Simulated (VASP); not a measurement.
# Al30Si (a cell with a defect) in VASP: a series of runs, part 2 of 2

VASP 6.6.1. Earlier steps stand in the parts before.

### Step 3. Single point, PBE+D3(BJ)

Input file INCAR:

```
PREC = Accurate ; ENCUT = 520
EDIFF = 1E-7 ; ISMEAR = 0
SIGMA = 0.15 ; LREAL = Auto
LASPH = True ; NELM = 80
ALGO = Normal ; ISIF = 2
LWAVE = False ; LCHARG = True
GGA = PE ; IVDW = 12
LELF = True ; LVHAR = True
NBANDS = 68
```

Input file KPOINTS:

```
Automatic mesh
0
Gamma
  3 3 3
```

Input file POSCAR:

```
Al30Si
1.0
    8.1000000000      0.0000000000      0.0000000000
    0.0000000000      8.1000000000      0.0000000000
    0.0000000000      0.0000000000      8.1000000000
Al Si
30 1
Direct
    0.5017209877     -0.0001650617      0.0022295062
    0.7500000000      0.2477246914      0.0022753086
   -0.0017209877     -0.0001650617      0.0022295062
    0.2500000000      0.2497633333      0.0002366667
    0.4990090123      0.5004449383     -0.0003544444
    0.7500000000      0.7520623457      0.0007108642
    0.2500000000      0.0000971605      0.2499028395
    0.5017209877      0.2477704938      0.2501650617
    0.7500000000      0.5004788889      0.2517204938
    0.5058951852     -0.0017050617      0.4972690123
    0.7500000000      0.2492891358      0.4979376543
    0.7500000000     -0.0017204938      0.7495211111
    0.0009909877      0.5004449383     -0.0003544444
    0.2500000000      0.7495377778     -0.0004206173
   -0.0017209877      0.2477704938      0.2501650617
    0.2500000000      0.5001253086      0.2498339506
    0.5058951852      0.7527309877      0.2517050617
   -0.0058951852     -0.0017050617      0.4972690123
    0.2500000000      0.2504206173      0.5004622222
    0.5004524691      0.5013124691      0.5005033333
    0.2500000000      0.0001660494      0.7498746914
    0.4990090123      0.2503544444      0.7495550617
    0.7500000000      0.5017460494      0.7482539506
   -0.0058951852      0.7527309877      0.2517050617
   -0.0004524691      0.5013124691      0.5005033333
    0.2500000000      0.7495986420      0.5004013580
    0.0009909877      0.2503544444      0.7495550617
    0.2500000000      0.5006364198      0.7493635802
    0.5004524691      0.7494966667      0.7486875309
   -0.0004524691      0.7494966667      0.7486875309
    0.7500000000     -0.2504055556      0.5004055556
```

Potentials or basis: VASP PAW PBE potentials, release 64 (Al, Si).

Launch:

```bash
cat potpaw_PBE.64/Al/POTCAR potpaw_PBE.64/Si/POTCAR > POTCAR
mpirun -np 1 vasp_std > vasp.out
```

OUTCAR:

```text
PREC = Accurate
   ENCUT = 520
   EDIFF = 1E-7
   ISMEAR = 0
   LREAL = Auto
   LASPH = True
   NELM = 80
   ISIF = 2
   GGA = PE
   IVDW = 12
 IVDW          = 12

 ion  position               nearest neighbor table
   1  0.502  1.000  0.002-   8 2.84   6 2.84   2 2.84  17 2.84   7 2.86  12 2.87   4 2.87  14 2.88
                            22 2.88  29 2.89  21 2.89
   2  0.750  0.248  0.002-   8 2.84  15 2.84   1 2.84   3 2.84  12 2.88   9 2.88  13 2.89   5 2.89
                            22 2.89  27 2.89  23 2.91
   3  0.998  1.000  0.002-  15 2.84   6 2.84   2 2.84  24 2.84   7 2.86  12 2.87   4 2.87  14 2.88
[... 798 lines left out ...]
  Total     -16.61255   -15.23910   -15.23910    -0.00000     0.26995     0.00000
  in kB     -50.08317   -45.94251   -45.94251    -0.00000     0.81385     0.00000
  external pressure =      -47.32 kB  Pullay stress =        0.00 kB

 VOLUME and BASIS-vectors are now :
 -----------------------------------------------------------------------------
  energy-cutoff  :      520.00
  volume of cell :      531.44
      direct lattice vectors                 reciprocal lattice vectors
     8.100000000  0.000000000  0.000000000     0.123456790  0.000000000  0.000000000
     0.000000000  8.100000000  0.000000000     0.000000000  0.123456790  0.000000000
     0.000000000  0.000000000  8.100000000     0.000000000  0.000000000  0.123456790

 POSITION                                       TOTAL-FORCE (eV/Angst)
 -----------------------------------------------------------------------------------
      4.06394      8.09866      0.01806         0.000460     -0.000235      0.004500
      6.07500      2.00657      0.01843        -0.000000     -0.004958      0.004958
      8.08606      8.09866      0.01806        -0.000460     -0.000235      0.004500
      2.02500      2.02308      0.00192        -0.000000      0.000271     -0.000271
      4.04197      4.05360      8.09713        -0.005228      0.002832     -0.001765
      6.07500      6.09171      0.00576        -0.000000      0.002583     -0.002754
[... 23 lines left out ...]
      8.09634      6.07092      6.06437         0.001657     -0.001792     -0.004864
      6.07500      6.07171      4.05329        -0.000000      0.004768     -0.004768
 -----------------------------------------------------------------------------------
    total drift:                               -0.000000      0.014867     -0.014867

  FREE ENERGIE OF THE ION-ELECTRON SYSTEM (eV)
  ---------------------------------------------------
  free  energy   TOTEN  =      -127.4338477489 eV

  energy  without entropy=     -127.3334934707  energy(sigma->0) =     -127.38367061
```

OSZICAR:

```text
N       E                     dE             d eps       ncg     rms          rms(c)
DAV:   1     0.128951830909E+03    0.12895E+03   -0.32754E+04  1088   0.111E+03
DAV:   2    -0.103583431823E+03   -0.23254E+03   -0.21737E+03  1268   0.144E+02
DAV:   3    -0.117900203196E+03   -0.14317E+02   -0.13648E+02  1332   0.285E+01
DAV:   4    -0.118264077527E+03   -0.36387E+00   -0.35999E+00  1360   0.493E+00
DAV:   5    -0.118271758367E+03   -0.76808E-02   -0.76674E-02  1344   0.820E-01    0.741E+00
DAV:   6    -0.117664454096E+03    0.60730E+00   -0.62514E-01  1328   0.205E+00    0.439E+00
DAV:   7    -0.117411588794E+03    0.25287E+00   -0.23621E-01  1280   0.136E+00    0.122E+00
DAV:   8    -0.117378330925E+03    0.33258E-01   -0.28471E-02  1328   0.485E-01    0.477E-01
DAV:   9    -0.117375997983E+03    0.23329E-02   -0.33342E-03  1296   0.155E-01    0.283E-01
DAV:  10    -0.117375779155E+03    0.21883E-03   -0.59511E-04  1336   0.666E-02    0.691E-02
DAV:  11    -0.117375759969E+03    0.19186E-04   -0.90637E-05  1352   0.249E-02    0.243E-02
DAV:  12    -0.117375760257E+03   -0.28812E-06   -0.14629E-05  1368   0.967E-03    0.973E-03
DAV:  13    -0.117375759791E+03    0.46626E-06   -0.15065E-06  1272   0.341E-03    0.301E-03
DAV:  14    -0.117375758975E+03    0.81506E-06   -0.14312E-07   992   0.107E-03    0.120E-03
DAV:  15    -0.117375758627E+03    0.34800E-06   -0.51497E-08   840   0.636E-04    0.270E-04
DAV:  16    -0.117375758598E+03    0.29427E-07   -0.76176E-09   680   0.265E-04
   1 F= -.12743385E+03 E0= -.12738367E+03  d E =-.100354E+00
```

It took 3.9 min on 1 thread of Intel Xeon 6975P-C (Granite Rapids), shared host; peak memory 0.55 GiB.

What came out:

| Quantity | Value |
| --- | --- |
| Free energy | -127.4338 eV |
| Pressure | -4.7 GPa |
| Largest force | 0.007 eV/Å |
| Band gap on the k mesh | zero (bands 47 and 48 overlap by 0.31 eV) |
| Dispersion energy per atom | -0.324 eV |

Forces in eV/Å, atoms in the order of the input:
```
Al   0.000  0.000  0.004
Al   0.000 -0.005  0.005
Al   0.000  0.000  0.004
Al   0.000  0.000  0.000
Al  -0.005  0.003 -0.002
Al   0.000  0.003 -0.003
Al   0.000 -0.003  0.003
Al   0.000 -0.004  0.000
Al   0.000 -0.006  0.005
Al   0.005  0.000  0.000
Al   0.000  0.003 -0.003
Al   0.000 -0.005  0.006
Al   0.005  0.003 -0.002
Al   0.000 -0.005 -0.001
Al   0.000 -0.004  0.000
Al   0.000  0.001  0.000
Al   0.005  0.000  0.000
Al  -0.005  0.000  0.000
Al   0.000  0.001  0.005
Al  -0.002  0.005  0.002
Al   0.000  0.000 -0.001
Al  -0.005  0.002 -0.003
Al   0.000  0.004 -0.004
Al  -0.005  0.000  0.000
Al   0.002  0.005  0.002
Al   0.000 -0.002  0.002
Al   0.005  0.002 -0.003
Al   0.000  0.004 -0.004
Al  -0.002 -0.002 -0.005
Al   0.002 -0.002 -0.005
Si   0.000  0.005 -0.005
```

Stress tensor (GPa, compression positive):
```
-5.01  0.00  0.00
 0.00 -4.59  0.08
 0.00  0.08 -4.59
```

### Step 4. Single point, PBE+D3(BJ)

Input file INCAR:

```
SYSTEM = Al30Si
ALGO = Normal ; EDIFF = 1E-6
ENCUT = 520 ; GGA = PE
ISIF = 2 ; ISMEAR = 0
IVDW = 12 ; LASPH = .TRUE.
LCHARG = .TRUE. ; LELF = .TRUE.
LREAL = Auto ; LVHAR = .TRUE.
LWAVE = .FALSE. ; NBANDS = 68
NELM = 60 ; PREC = Accurate
SIGMA = 0.15
```

Input file KPOINTS:

```
k-points
0
G
  3 3 3
  0 0 0
```

POSCAR is that of step 3.

Launch:

```bash
cat potpaw_PBE.64/Al/POTCAR potpaw_PBE.64/Si/POTCAR > POTCAR
mpirun -np 1 vasp_std > vasp.out
```

It took 3.4 min on 1 thread of Intel Xeon 6975P-C (Granite Rapids), shared host; peak memory 0.55 GiB.

It converged, with:

- Free energy: -127.4338 eV
- Pressure: -4.7 GPa
- Largest force: 0.007 eV/Å
- Band gap on the k mesh: zero (bands 47 and 48 overlap by 0.31 eV)
- Dispersion energy per atom: -0.324 eV

Forces in eV/Å, atoms in the order of the input:
```
Al   0.000  0.000  0.004
Al   0.000 -0.005  0.005
Al   0.000  0.000  0.004
Al   0.000  0.000  0.000
Al  -0.005  0.003 -0.002
Al   0.000  0.003 -0.003
Al   0.000 -0.003  0.003
Al   0.000 -0.004  0.000
Al   0.000 -0.006  0.005
Al   0.005  0.000  0.000
Al   0.000  0.003 -0.003
Al   0.000 -0.005  0.006
Al   0.005  0.003 -0.002
Al   0.000 -0.005 -0.001
Al   0.000 -0.004  0.000
Al   0.000  0.001  0.000
Al   0.005  0.000  0.000
Al  -0.005  0.000  0.000
Al   0.000  0.001  0.005
Al  -0.002  0.005  0.002
Al   0.000  0.000 -0.001
Al  -0.005  0.002 -0.003
Al   0.000  0.004 -0.004
Al  -0.005  0.000  0.000
Al   0.002  0.005  0.002
Al   0.000 -0.002  0.002
Al   0.005  0.002 -0.003
Al   0.000  0.004 -0.004
Al  -0.002 -0.002 -0.005
Al   0.002 -0.002 -0.005
Si   0.000  0.005 -0.005
```

Stress tensor (GPa, compression positive):
```
-5.01  0.00  0.00
 0.00 -4.59  0.08
 0.00  0.08 -4.59
```

Levels at points of the mesh, in eV from the Fermi level:
```
           k point  band 43  band 44  band 45  band 46  band 47  band 48  band 49  band 50  band 51  band 52
(0.00, 0.00, 0.00)    -0.39    -0.34    -0.33     0.29     0.35     0.40     0.42     0.46     0.48     0.51
```
